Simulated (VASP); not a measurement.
Set up this calculation in VASP 6.6.1, as the native input.

| Property | Result |
| --- | --- |
| Task | single point |
| Functional | PBE |
| Potentials or basis | VASP PAW PBE potentials, release 64 (Cd, S) |
| Cutoff | 520 eV |
| k mesh | 4 × 2 × 2 |
| Occupations | gaussian, width 0.1 eV |
| Spin | no spin polarisation |
| Dipole correction | no |
| Further INCAR settings | ALGO = Normal; EDIFF = 1e-06; NBANDS = 46 |

The structure of CdS lies in POSCAR:

```
CdS
1.0
    1.9393491698     -3.7794370667     -0.0016084065
   -1.9229583230      0.0056860574     -6.4030103378
    5.8136035279      3.7771436023     -0.0174009964
Cd S
4 4
Direct
    0.9626089500      0.8647061174      0.4663452676
    0.4622591180      0.8646167360      0.9663480648
    0.3441878196      0.3645434115      0.3418411574
    0.8445798627      0.3647094483      0.8418321945
    0.1568760239      0.6352739020      0.1598893796
    0.6569104061      0.6353255896      0.6598538514
    0.7860896627      0.1354152610      0.2819904816
    0.2864881570      0.1354095341      0.7818996031
```

One way to write it, as run:

INCAR

```
SYSTEM = CdS
PREC = Accurate
ENCUT = 520
EDIFF = 1E-6
ISMEAR = 0
SIGMA = 0.1
LREAL = .FALSE.
LASPH = .TRUE.
NELM = 100
ALGO = Normal
ISIF = 2
LWAVE = .FALSE.
LCHARG = .FALSE.
GGA = PE
NBANDS = 46
```

KPOINTS

```
Automatic mesh
0
G
  4 2 2
  0 0 0
```

Potentials or basis: VASP PAW PBE potentials, release 64 (Cd, S).

Command:

```sh
$ cat potpaw_PBE.64/Cd/POTCAR potpaw_PBE.64/S/POTCAR > POTCAR
$ mpirun -np 1 vasp_std > vasp.out
```

Results of the run:

| Quantity | Value |
| --- | --- |
| Pressure | 0.4 GPa |
| Largest force | 0.012 eV/Å |
| Band gap on the k mesh | 0.75 eV |

Caveat: the k points lie up to 0.49 Å⁻¹ apart; semilocal functionals underestimate gaps, and a narrow one can read as zero.

Run time: 69 s on 1 thread of Intel(R) Xeon(R) 6975P-C (Granite Rapids), with other jobs on the host, peak memory 0.3 GiB.
